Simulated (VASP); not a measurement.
# Bi (Im-3m) in VASP: further runs

Bi is run at these levels: B3LYP5; tasks: single point.

Everything below comes from runs of VASP 6.6.1. Logs are shortened: lines on timing, memory, paths and dates and some standing lists are left out, and cuts for length are marked.

## 1. The cell of the first run

The structure is cubic, space group Im-3m (No. 229). Conventional cell: a = 3.963 Å, b = 3.963 Å, c = 3.963 Å, α = 90.00°, β = 90.00°, γ = 90.00°. Bi (site symmetry m-3m) has 14 Bi at 3.43 to 3.96 Å within 4.5 Å.

This isn't the form of Bi at room conditions, which is rhombohedral.

## 2. Single point, B3LYP5

POSCAR

```
Bi
1.0
   -1.9814305318      1.9814305318      1.9814305318
    1.9814305318     -1.9814305318      1.9814305318
    1.9814305318      1.9814305318     -1.9814305318
Bi
1
Direct
    0.0000000000      0.0000000000      0.0000000000
```

INCAR.step1

```
PREC = Accurate
ENCUT = 520
EDIFF = 1E-5
ISMEAR = -1
SIGMA = 0.05
LREAL = False
LASPH = True
NELM = 80
ALGO = Normal
ISIF = 2
LWAVE = True
LCHARG = False
GGA = PE
NBANDS = 14
```

INCAR.step2

```
PREC = Accurate
ENCUT = 520
EDIFF = 1E-6
ISMEAR = -1
SIGMA = 0.05
LREAL = False
LASPH = True
NELM = 80
ALGO = Normal
ISIF = 2
LWAVE = False
LCHARG = False
GGA = B5
LHFCALC = True
AEXX = 0.2
AGGAX = 0.72
AGGAC = 0.81
ALDAC = 0.19
PRECFOCK = Normal
ISTART = 1
NBANDS = 14
```

KPOINTS

```
Automatic mesh
0
Gamma
  5 5 5
```

Potentials or basis: VASP PAW PBE potentials, release 64 (Bi_d).

Run with:

```
> cat potpaw_PBE.64/Bi_d/POTCAR > POTCAR
> cp INCAR.step1 INCAR
> mpirun -np 1 vasp_std > vasp.out
> cp INCAR.step2 INCAR
> mpirun -np 1 vasp_std > vasp.out
```

OUTCAR:

```text
PREC = Accurate
   ENCUT = 520
   EDIFF = 1E-6
   ISMEAR = -1
   LREAL = False
   LASPH = True
   NELM = 80
   ISIF = 2
   GGA = B5
   LHFCALC = True
   AEXX = 0.2
   PRECFOCK = Normal
   ISTART = 1

 ion  position               nearest neighbor table
   1  0.000  0.000  0.000-

  LATTYP: Found a body centered cubic cell.
 ALAT       =     3.9628610636

  Lattice vectors:

 A1 = (  -1.9814305318,   1.9814305318,   1.9814305318)
 A2 = (   1.9814305318,  -1.9814305318,   1.9814305318)
 A3 = (   1.9814305318,   1.9814305318,  -1.9814305318)

Analysis of symmetry for initial positions (statically):
=====================================================================
 Subroutine PRICEL returns:
 Original cell was already a primitive cell.

 Routine SETGRP: Setting up the symmetry group for a
 body centered cubic supercell.

 Subroutine GETGRP returns: Found 48 space group operations
 (whereof 48 operations were pure point group operations)
 out of a pool of 48 trial point group operations.

The static configuration has the point symmetry O_h .

Analysis of symmetry for dynamics (positions and initial velocities):
=====================================================================
 Subroutine PRICEL returns:
 Original cell was already a primitive cell.

 Routine SETGRP: Setting up the symmetry group for a
 body centered cubic supercell.

 Subroutine GETGRP returns: Found 48 space group operations
 (whereof 48 operations were pure point group operations)
 out of a pool of 48 trial point group operations.

The dynamic configuration has the point symmetry O_h .

 Subroutine INISYM returns: Found 48 space group operations
 (whereof 48 operations are pure point group operations),
 and found     1 'primitive' translations

----------------------------------------------------------------------------------------

                                     Primitive cell

  volume of cell :      31.1169

  direct lattice vectors                    reciprocal lattice vectors
    -1.981430532  1.981430532  1.981430532     0.000000000  0.252342937  0.252342937
     1.981430532 -1.981430532  1.981430532     0.252342937  0.000000000  0.252342937
     1.981430532  1.981430532 -1.981430532     0.252342937  0.252342937  0.000000000

  length of vectors
[... 77 lines left out ...]
   NUPDOWN=      -1.0000    fix difference up-down
   EMIN   =  10.00;   EMAX   =-10.00  energy-range for DOS
   EFERMI =   0.00;   METHOD = LEGACY
   ISMEAR =    -1;   SIGMA  =   0.05  broadening in eV -4-tet -1-fermi 0-gaus
   EFERMI_NEDOS =   21; number of points for ismear=-14 and -15
   IALGO  =     38    algorithm
   IMIX   =      1    mixing-type and parameters
     AMIX     =   0.40;   BMIX     =  1.00
     AMIX_MAG =   1.60;   BMIX_MAG =  1.00
  volume/ion in A,a.u.               =      31.12       209.99
  Fermi-wavevector in a.u.,A,eV,Ry     =   1.283630  2.425708 22.418388  1.647705
  Thomas-Fermi vector in A             =   2.415871
   LORBIT       =      0    0 simple, 1 ext, 2 COOP (PROOUT), +10 PAW based schemes
   GGA     = B5    functional components
   LHFCALC =     T    Hartree Fock is set to
   PRECFOCK=normal    Normal, Fast or Accurate (Low or Medium for compatibility)
   ENCUT4O =  -1.0   cutoff for four orbital integrals eV
   NKREDX  =     1    reduce k-point grid by
   NKREDY  =     1    reduce k-point grid by
   NKREDZ  =     1    reduce k-point grid by
   AEXX    =    0.2000 exact exchange contribution
   HFSCREEN=    0.0000 screening length (either q_TF or 0.3 A-1)
   HFSCREENC=   0.0000 screening length for correlation (either q_TF or 0.3 A-1)
   ENCUTFOCK=  -1.0 apply spherical cutoff to Coloumb kernel
   IVDW    =     0    specifies the selected vdW correction
   LEPSILON=     F    determine dielectric tensor
   LRPA    =     F    only Hartree local field effects (RPA)
 non-spin polarized calculation
  energy-cutoff  :      520.00
  volume of cell :       31.12
 maximum number of plane-waves:       887
 NGX is ok and might be reduce to    28

 number of electron      14.9999994 magnetization

 Free energy of the ion-electron system (eV)
  ---------------------------------------------------
  ext. energy  EPLUGINS =         0.00000000
  ---------------------------------------------------
  free energy    TOTEN  =        -3.85594697 eV

  energy without entropy =       -3.84952149  energy(sigma->0) =       -3.85273423

 E-fermi :   8.3094     XC(G=0):  -8.0538

 val. band max:        8.2018056351   @ k =  -0.4000   0.4000   0.2000
 cond. band min:       8.7558505819   @ k =  -0.2000   0.2000   0.2000
 fundamental gap:      0.5540449468
 Fermi energy:         8.3093717806

 k-point     1 :       0.0000    0.0000    0.0000
  band No.  band energies     occupation
      1     -16.8402      2.00000
      2     -16.8402      2.00000
      3     -16.8402      2.00000
      4     -16.6991      2.00000
      5     -16.6991      2.00000
      6      -6.8228      2.00000
      7      14.0196      0.00000
      8      14.0196      0.00000
      9      14.0196      0.00000
     10      18.6772      0.00000
     11      19.9158      0.00000
     12      19.9158      0.00000
     13      19.9158      0.00000
     14      20.8800      0.00000
[... 139 lines left out ...]
      1     -16.8357      2.00000
      2     -16.8223      2.00000
      3     -16.6600      2.00000
      4     -16.6600      2.00000
      5     -16.6550      2.00000
      6      -1.8166      2.00000
      7       5.6247      2.00000
      8       6.3382      2.00000
      9       6.3382      2.00000
     10      12.9550      0.00000
     11      14.7278      0.00000
     12      23.9833      0.00000
     13      25.1697      0.00000
     14      25.1697      0.00000

------------------------ aborting loop because EDIFF is reached ----------------------------------------

  FORCE on cell =-STRESS in cart. coord.  units (eV):
  Direction    XX          YY          ZZ          XY          YZ          ZX
  --------------------------------------------------------------------------------------
  -------------------------------------------------------------------------------------
  Total        0.3802947      0.3802947      0.3802947     -0.0000000     -0.0000000      0.0000000
  in kB       19.5809740     19.5809740     19.5809740     -0.0000000     -0.0000000      0.0000000
  external PRESSURE =      19.5809740 kB  Pullay stress =       0.0000000 kB

 VOLUME and BASIS-vectors are now :
 -----------------------------------------------------------------------------
  energy-cutoff  :      520.00
  volume of cell :       31.12
      direct lattice vectors                 reciprocal lattice vectors
    -1.981430532  1.981430532  1.981430532     0.000000000  0.252342937  0.252342937
     1.981430532 -1.981430532  1.981430532     0.252342937  0.000000000  0.252342937
     1.981430532  1.981430532 -1.981430532     0.252342937  0.252342937  0.000000000

 POSITION                                       TOTAL-FORCE (eV/Angst)
 -----------------------------------------------------------------------------------
      0.00000      0.00000      0.00000         0.000000      0.000000      0.000000
 -----------------------------------------------------------------------------------
    total drift:                               -0.000000      0.000000     -0.000000

  FREE ENERGIE OF THE ION-ELECTRON SYSTEM (eV)
  ---------------------------------------------------
  free  energy   TOTEN  =        -3.8559469747 eV

  energy  without entropy=       -3.8495214942  energy(sigma->0) =       -3.85273423
```

OUTCAR.step1:

```text
PREC = Accurate
   ENCUT = 520
   EDIFF = 1E-5
   ISMEAR = -1
   LREAL = False
[... 369 lines left out ...]

 POSITION                                       TOTAL-FORCE (eV/Angst)
 -----------------------------------------------------------------------------------
      0.00000      0.00000      0.00000        -0.000000     -0.000000      0.000000
 -----------------------------------------------------------------------------------
    total drift:                               -0.000000     -0.000000     -0.000000

  FREE ENERGIE OF THE ION-ELECTRON SYSTEM (eV)
  ---------------------------------------------------
  free  energy   TOTEN  =        -3.6567063603 eV

  energy  without entropy=       -3.6356658274  energy(sigma->0) =       -3.64618609
```

It took 7.6 min on 1 thread of Intel Xeon 6975P-C (Granite Rapids), shared host; peak memory 0.16 GiB.

What came out:

| Property | Result |
| --- | --- |
| Free energy | -3.8559 eV |
| Pressure | 2.0 GPa |
| Band gap on the k mesh | zero (an odd number of electrons rules out a gap without spin polarisation) |

Caveat: the k points lie up to 0.45 Å⁻¹ apart, too coarse for converged energies and pressures of a metal; the PAW data sets were made with another functional, which shifts forces and pressure a little; spin-orbit coupling is left out, which moves the levels of the heavy elements.

## 3. Single point, B3LYP5

This run uses another cell than the first one, of 32.36 Å³/atom.

POSCAR

```
Bi
1.0
   -2.0075049763      2.0075049763      2.0075049763
    2.0075049763     -2.0075049763      2.0075049763
    2.0075049763      2.0075049763     -2.0075049763
Bi
1
Direct
    0.0000000000      0.0000000000      0.0000000000
```

INCAR.step1

```
SYSTEM = Bi
  PREC = Accurate
  ENCUT = 520
  EDIFF = 1E-5
  ISMEAR = -1
  SIGMA = 0.05
  LREAL = .False.
  LASPH = .True.
  NELM = 80
  ALGO = Normal
  ISIF = 2
  LWAVE = .True.
  LCHARG = .False.
  GGA = PE
  NBANDS = 14
```

INCAR.step2

```
SYSTEM = Bi
  PREC = Accurate
  ENCUT = 520
  EDIFF = 1E-6
  ISMEAR = -1
  SIGMA = 0.05
  LREAL = .False.
  LASPH = .True.
  NELM = 80
  ALGO = Normal
  ISIF = 2
  LWAVE = .False.
  LCHARG = .False.
  GGA = B5
  LHFCALC = .True.
  AEXX = 0.2
  AGGAX = 0.72
  AGGAC = 0.81
  ALDAC = 0.19
  PRECFOCK = Normal
  ISTART = 1
  NBANDS = 14
```

KPOINTS

```
regular mesh
0
Gamma
  5 5 5
  0 0 0
```

Potentials or basis: VASP PAW PBE potentials, release 64 (Bi_d).

Run with:

```
> cat potpaw_PBE.64/Bi_d/POTCAR > POTCAR
> cp INCAR.step1 INCAR
> mpirun -np 1 vasp_std > vasp.out
> cp INCAR.step2 INCAR
> mpirun -np 1 vasp_std > vasp.out
```

It took 3.9 min on 1 thread of Intel Xeon 6975P-C (Granite Rapids), shared host; peak memory 0.17 GiB.

It converged, with:

```yaml
Free_energy: -3.8591 eV
Pressure: 1.0 GPa
Band_gap_on_the_k_mesh: zero (an odd number of electrons rules out a gap without spin polarisation)
```

Levels at points of the mesh, in eV from the Fermi level:
| k point | band 4 | band 5 | band 6 | band 7 | band 8 | band 9 | band 10 | band 11 |
| --- | --- | --- | --- | --- | --- | --- | --- | --- |
| (0.00, 0.00, 0.00) | -25.05 | -25.05 | -14.92 | 5.33 | 5.33 | 5.33 | 9.73 | 11.51 |

Caveat: the k points lie up to 0.44 Å⁻¹ apart, too coarse for converged energies and pressures of a metal; the PAW data sets were made with another functional, which shifts forces and pressure a little; spin-orbit coupling is left out, which moves the levels of the heavy elements.

## 4. Single point, B3LYP5

This run uses another cell than the first one, of 32.98 Å³/atom.

POSCAR

```
Bi
1.0
   -2.0202919770      2.0202919770      2.0202919770
    2.0202919770     -2.0202919770      2.0202919770
    2.0202919770      2.0202919770     -2.0202919770
Bi
1
Direct
    0.0000000000      0.0000000000      0.0000000000
```

INCAR.step1

```
SYSTEM = Bi
  PREC = Accurate
  ENCUT = 520
  EDIFF = 1E-5
  ISMEAR = -1
  SIGMA = 0.05
  LREAL = .FALSE.
  LASPH = .TRUE.
  NELM = 80
  ALGO = Normal
  ISIF = 2
  LWAVE = .TRUE.
  LCHARG = .FALSE.
  GGA = PE
  NBANDS = 14
```

INCAR.step2

```
SYSTEM = Bi
  PREC = Accurate
  ENCUT = 520
  EDIFF = 1E-6
  ISMEAR = -1
  SIGMA = 0.05
  LREAL = .FALSE.
  LASPH = .TRUE.
  NELM = 80
  ALGO = Normal
  ISIF = 2
  LWAVE = .FALSE.
  LCHARG = .FALSE.
  GGA = B5
  LHFCALC = .TRUE.
  AEXX = 0.2
  AGGAX = 0.72
  AGGAC = 0.81
  ALDAC = 0.19
  PRECFOCK = Normal
  ISTART = 1
  NBANDS = 14
```

KPOINTS

```
Automatic mesh
0
G
  5 5 5
  0 0 0
```

Potentials or basis: VASP PAW PBE potentials, release 64 (Bi_d).

Run with:

```
> cat potpaw_PBE.64/Bi_d/POTCAR > POTCAR
> cp INCAR.step1 INCAR
> mpirun -np 1 vasp_std > vasp.out
> cp INCAR.step2 INCAR
> mpirun -np 1 vasp_std > vasp.out
```

OUTCAR:

```text
SYSTEM = Bi
   PREC = Accurate
   ENCUT = 520
   EDIFF = 1E-6
   ISMEAR = -1
   LREAL = .FALSE.
   LASPH = .TRUE.
   NELM = 80
   ISIF = 2
   GGA = B5
   LHFCALC = .TRUE.
   AEXX = 0.2
   PRECFOCK = Normal
   ISTART = 1

 ion  position               nearest neighbor table
   1  0.000  0.000  0.000-

  LATTYP: Found a body centered cubic cell.
 ALAT       =     4.0405839540

  Lattice vectors:

 A1 = (  -2.0202919770,   2.0202919770,   2.0202919770)
 A2 = (   2.0202919770,  -2.0202919770,   2.0202919770)
 A3 = (   2.0202919770,   2.0202919770,  -2.0202919770)

Analysis of symmetry for initial positions (statically):
=====================================================================
 Subroutine PRICEL returns:
 Original cell was already a primitive cell.

 Routine SETGRP: Setting up the symmetry group for a
 body centered cubic supercell.

 Subroutine GETGRP returns: Found 48 space group operations
 (whereof 48 operations were pure point group operations)
 out of a pool of 48 trial point group operations.

[... 160 lines left out ...]
 k-point     1 :       0.0000    0.0000    0.0000
  band No.  band energies     occupation
      1     -17.4991      2.00000
      2     -17.4991      2.00000
      3     -17.4991      2.00000
      4     -17.3819      2.00000
      5     -17.3819      2.00000
      6      -7.1307      2.00000
      7      12.8579      0.00000
      8      12.8579      0.00000
      9      12.8579      0.00000
     10      17.1559      0.00000
     11      19.1567      0.00000
     12      19.1567      0.00000
     13      19.1567      0.00000
     14      19.8030      0.00000
[... 139 lines left out ...]
      1     -17.4923      2.00000
      2     -17.4814      2.00000
      3     -17.3499      2.00000
      4     -17.3499      2.00000
      5     -17.3457      2.00000
      6      -2.6274      2.00000
      7       5.0078      2.00000
      8       5.7679      2.00000
      9       5.7679      2.00000
     10      12.2593      0.00000
     11      13.9377      0.00000
     12      23.0305      0.00000
     13      23.9321      0.00000
     14      23.9321      0.00000

------------------------ aborting loop because EDIFF is reached ----------------------------------------

  FORCE on cell =-STRESS in cart. coord.  units (eV):
  Direction    XX          YY          ZZ          XY          YZ          ZX
  --------------------------------------------------------------------------------------
  -------------------------------------------------------------------------------------
  Total       -0.0025396     -0.0025396     -0.0025396      0.0000000      0.0000000      0.0000000
  in kB       -0.1233577     -0.1233577     -0.1233577      0.0000000      0.0000000      0.0000000
  external PRESSURE =      -0.1233577 kB  Pullay stress =       0.0000000 kB

 VOLUME and BASIS-vectors are now :
 -----------------------------------------------------------------------------
  energy-cutoff  :      520.00
  volume of cell :       32.98
      direct lattice vectors                 reciprocal lattice vectors
    -2.020291977  2.020291977  2.020291977     0.000000000  0.247488980  0.247488980
     2.020291977 -2.020291977  2.020291977     0.247488980  0.000000000  0.247488980
     2.020291977  2.020291977 -2.020291977     0.247488980  0.247488980  0.000000000

 POSITION                                       TOTAL-FORCE (eV/Angst)
 -----------------------------------------------------------------------------------
      0.00000      0.00000      0.00000         0.000000      0.000000      0.000000
 -----------------------------------------------------------------------------------
    total drift:                                0.000000      0.000000      0.000000

  FREE ENERGIE OF THE ION-ELECTRON SYSTEM (eV)
  ---------------------------------------------------
  free  energy   TOTEN  =        -3.8613900628 eV

  energy  without entropy=       -3.8488367642  energy(sigma->0) =       -3.85511341
```

OUTCAR.step1:

```text
SYSTEM = Bi
   PREC = Accurate
   ENCUT = 520
   EDIFF = 1E-5
   ISMEAR = -1
   LREAL = .FALSE.
[... 371 lines left out ...]
 -----------------------------------------------------------------------------------
      0.00000      0.00000      0.00000        -0.000000     -0.000000      0.000000
 -----------------------------------------------------------------------------------
    total drift:                               -0.000000     -0.000000     -0.000000

  FREE ENERGIE OF THE ION-ELECTRON SYSTEM (eV)
  ---------------------------------------------------
  free  energy   TOTEN  =        -3.6517397981 eV

  energy  without entropy=       -3.6331664595  energy(sigma->0) =       -3.64245313
```

Wall time 3.9 min (1 thread of Intel Xeon 6975P-C (Granite Rapids), shared host); peak memory 0.16 GiB.

Results:

```
Free energy            : -3.8614 eV
Pressure               : 0.0 GPa
Band gap on the k mesh : zero (an odd number of electrons rules out a gap without spin polarisation)
```

Caveat: the k points lie up to 0.44 Å⁻¹ apart, too coarse for converged energies and pressures of a metal; the PAW data sets were made with another functional, which shifts forces and pressure a little; spin-orbit coupling is left out, which moves the levels of the heavy elements.

## 5. The runs side by side

| cell | gap on the mesh (eV) | pressure (GPa) |
| --- | --- | --- |
| a = 3.432 Å, angles 109.5°, 1 atom | none | 2.0 |
| a = 3.477 Å, angles 109.5°, 1 atom | none | 1.0 |
| a = 3.499 Å, angles 109.5°, 1 atom | none | 0.0 |

Alike in all rows: task single point; level B3LYP5; potentials or basis VASP PAW PBE potentials, release 64 (Bi_d); no spin polarisation; k mesh 5 × 5 × 5; cutoff (eV) 520; smearing fermi-dirac 0.05 eV.

Caveats: all runs use coarse meshes; the PAW data sets were made with another functional, which shifts forces and pressure a little; spin-orbit coupling is left out, which moves the levels of the heavy elements.

Absolute energies hang on the potentials; compare differences alone.

The gap in the log of VASP goes by the Fermi energy; the results here count the filled bands.